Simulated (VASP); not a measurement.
Set up this calculation in VASP 6.6.1, as the native input.

```
Task                   : single point
Functional             : PBEsol
Potentials or basis    : VASP PAW PBE potentials, release 64 (Co, Si)
Cutoff                 : 520 eV
k mesh                 : 14 × 14 × 14
Occupations            : gaussian, width 0.15 eV
Spin                   : no spin polarisation
Dipole correction      : no
Further INCAR settings : ALGO = Normal; EDIFF = 1e-06; NBANDS = 16
```

The structure of CoSi2 lies in POSCAR:

```
CoSi2
1.0
    0.0000000000      2.7585956939      2.7585956939
    2.7585956939      0.0000000000      2.7585956939
    2.7585956939      2.7585956939      0.0000000000
Co Si
1 2
Direct
    0.0000000000      0.0000000000      0.0000000000
    0.2500000000      0.2500000000      0.2500000000
    0.7500000000      0.7500000000      0.7500000000
```

These files were run (other wordings do the same):

INCAR

```
ALGO = Normal
EDIFF = 1E-6
ENCUT = 520
GGA = PS
ISIF = 2
ISMEAR = 0
LASPH = T
LCHARG = F
LREAL = F
LWAVE = F
NBANDS = 16
NELM = 80
PREC = Accurate
SIGMA = 0.15
```

KPOINTS

```
k-points
0
Gamma
  14 14 14
```

Potentials or basis: VASP PAW PBE potentials, release 64 (Co, Si).

The run is started by

```sh
$ cat potpaw_PBE.64/Co/POTCAR potpaw_PBE.64/Si/POTCAR > POTCAR
$ mpirun -np 1 vasp_std > vasp.out
```

It gave:

```yaml
Pressure: -16.9 GPa
Band_gap_on_the_k_mesh: zero (an odd number of electrons rules out a gap without spin polarisation)
```

Caveat: the cell stands under tension; the PAW data sets were made with another functional, which shifts forces and pressure a little; the run has no spin polarisation.

Run time: 32 s on 1 thread of Intel(R) Xeon(R) 6975P-C (Granite Rapids), with other jobs on the host, peak memory 0.21 GiB.
